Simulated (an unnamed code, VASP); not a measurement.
**Ca2SiN2 in VASP and in the unnamed code**

Contents of INCAR:

```
SYSTEM = Ca2SiN2
  PREC = Accurate
  ENCUT = 600
  EDIFF = 1E-7
  ISMEAR = 0
  SIGMA = 0.1
  LREAL = .False.
  LASPH = .True.
  NELM = 120
  ALGO = Normal
  ISIF = 3
  LWAVE = .False.
  LCHARG = .False.
  GGA = PE
  IBRION = 2
  NSW = 90
  EDIFFG = -0.04
  GGA_COMPAT = .False.
  NELMIN = 4
```

KPOINTS

```
Automatic mesh
0
Gamma
  6 6 4
  0 0 0
```

The input POSCAR:

```
Ca2SiN2
1.0
    4.1881719400      0.0000000000      0.0000000000
   -2.0940859700      3.6270633000      0.0000000000
    0.0000000000      0.0000000000      5.3839851400
Ca Si N
2 1 2
Direct
    0.3333333300      0.6666666700      0.0000000000
    0.6666666700      0.3333333300      0.0000000000
    0.0000000000      0.0000000000      0.0000000000
    0.0000000000      0.0000000000      0.6489046900
    0.0000000000      0.0000000000      0.3510953100
```

Input for the unnamed code:

```yaml
crystal:
  lattice:
    - [4.18817194, 0.0, 0.0]
    - [-2.09408597, 3.6270633, 0.0]
    - [0.0, 0.0, 5.38398514]
  atoms:
    - { symbol: Ca, position: [0.33333333, 0.66666667, 0.0] }
    - { symbol: Ca, position: [0.66666667, 0.33333333, 0.0] }
    - { symbol: Si, position: [0.0, 0.0, 0.0] }
    - { symbol: "N", position: [0.0, 0.0, 0.64890469] }
    - { symbol: "N", position: [0.0, 0.0, 0.35109531] }
basis:
  ecutwfc: 420
kpoints:
  mp_grid: { grid: [6, 6, 4] }
hamiltonian:
  xc: pbe
scf:
  occupations: { method: gaussian, width: 0.1 }
  lower_state_search: "off"
output:
  forces: true
  stress: true
  eigenvalues: true
relax:
  adjacent_minimum: "off"
  f_tol: 0.04
  max_steps: 70
  cell: { stress_tol: 0.4 }
```

Alike in both runs: task relaxation of cell and atoms; functional PBE; k mesh 6 × 6 × 4; occupations gaussian, width 0.1 eV; no spin polarisation.

```csv
,VASP,unnamed code
version,VASP 6.6.1,unnamed code
potentials or method,"VASP PAW PBE potentials, release 64 (Ca_sv, Si, N), cutoff 600 eV","scalar-relativistic, plane waves, PAW"
valence electrons in the cell,34,34
```

|  | VASP | unnamed code | unnamed code less VASP |
| --- | --- | --- | --- |
| gap on the k mesh at the Fermi level, each at its own relaxed structure (eV) | none | none | - |
| relaxed volume (Å³/atom) | 25.66 | 27.01 | +1.348 |
| relaxed cell length with the largest relative difference (Å) | 5.385 | 5.508 | +0.1235 |

A gap of «none» marks a metal or a gap that the smearing closes. One of these differences is far larger than is usual between the two programs; its cause wasn't traced.

Noted on VASP's run: the volume moved by over 15 %.

Time and hardware:

- unnamed code: 147 s of wall time on 1 thread of an Intel Xeon at 2.5 GHz (Skylake/Cascade Lake), started by `dft run input.yaml --threads 1 --pin off --max-ram 2560MiB --backend cpu --events-out ev --progress --plain --runs-dir out`.

Each run was timed once on a host shared with other jobs, which can slow it. The unnamed code's time covers its whole relaxation, of 13 steps. The unnamed code was a development build. These times show the scale of the cost.
